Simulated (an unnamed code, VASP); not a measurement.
One calculation of BN, two programs

POSCAR

```
BN
1.0
    0.0000000000      1.8123531715      1.8123531715
    1.8123531715      0.0000000000      1.8123531715
    1.8123531715      1.8123531715      0.0000000000
B N
1 1
Direct
    0.0000000000      0.0000000000      0.0000000000
    0.2500000000      0.2500000000      0.2500000000
```

File INCAR.step1:

```
SYSTEM = BN
  ALGO = Normal
  EDIFF = 1E-5
  ENCUT = 1080
  GGA = PE
  GGA_COMPAT = .False.
  ISMEAR = -1
  LASPH = .True.
  LCHARG = .False.
  LREAL = .False.
  LWAVE = .True.
  NBANDS = 11
  NELM = 120
  PREC = Accurate
  SIGMA = 0.03
```

INCAR.step2

```
SYSTEM = BN
  ALGO = Normal
  EDIFF = 1E-8
  ENCUT = 1080
  GGA_COMPAT = .False.
  ISIF = 2
  ISMEAR = -1
  ISTART = 1
  LASPH = .True.
  LCHARG = .False.
  LEFG = .True.
  LMIXTAU = .True.
  LREAL = .False.
  LWAVE = .False.
  METAGGA = R2SCAN
  NBANDS = 11
  NELM = 120
  PREC = Accurate
  SIGMA = 0.03
```

File KPOINTS:

```
k-points
0
Gamma
  16 16 16
  0 0 0
```

Input for the unnamed code:

```yaml
crystal:
  lattice:
    - [0.0, 1.8123531715, 1.8123531715]
    - [1.8123531715, 0.0, 1.8123531715]
    - [1.8123531715, 1.8123531715, 0.0]
  atoms:
    - { symbol: B, position: [0.0, 0.0, 0.0] }
    - { symbol: "N", position: [0.25, 0.25, 0.25] }
kpoints:
  mp_grid: { grid: [16, 16, 16] }
  band_path:
    path:
      - [0.0, 0.0, 0.0]
      - [-0.5, -0.5, 0.0]
      - [-0.375, -0.375, 0.25]
      - [-0.375, 0.0, 0.375]
      - [0.0, 0.0, 0.0]
      - [0.0, 0.0, 0.5]
      - [-0.5, -0.25, 0.25]
      - [-0.5, -0.5, 0.0]
    npoints: 5
scf:
  occupations: { method: fermi_dirac, width: 0.03 }
hamiltonian:
  xc: r2scan
  pseudopotentials: { kind: paw }
output:
  forces: true
  stress: true
  eigenvalues: true
  efg: { contact_densities: true }
```

Alike in both runs: task electric field gradients; functional r2SCAN; k mesh 16 × 16 × 16; occupations fermi-dirac, width 0.03 eV; no spin polarisation.

```csv
,VASP,unnamed code
version,VASP 6.6.1,unnamed code
potentials or method,"VASP PAW PBE potentials, release 64 (B_h, N_h)","PAW with the unnamed code's default frozen-core files, scalar-relativistic"
plane-wave cutoff (eV),1080,500
valence electrons in the cell,8,8
```

|  | VASP | unnamed code | unnamed code less VASP |
| --- | --- | --- | --- |
| gap on the k mesh at the Fermi level (eV) | 4.98 | 4.99 | +0.006 |

VASP's potentials were made for PBE, not for r2SCAN. With one functional, cell and mesh, what is left measures potentials, basis and numerics.

Time and hardware:

|  | unnamed code | VASP |
| --- | --- | --- |
| wall time | 4.9 s | not given |
| run on | 1 thread | 1 core |
| processor | not recorded | Intel Xeon Platinum 8375C (Ice Lake) |
| launch command | `dft run input.yaml --threads 1 --pin off --max-ram 2048MiB --backend cpu --events-out ev --progress --plain --runs-dir out` | `mpirun -np 1 vasp_std > vasp.out` |

Each time is that of a single run on a shared host, so it is rough. A run may also have computed things that aren't shown. The unnamed code was a development build.
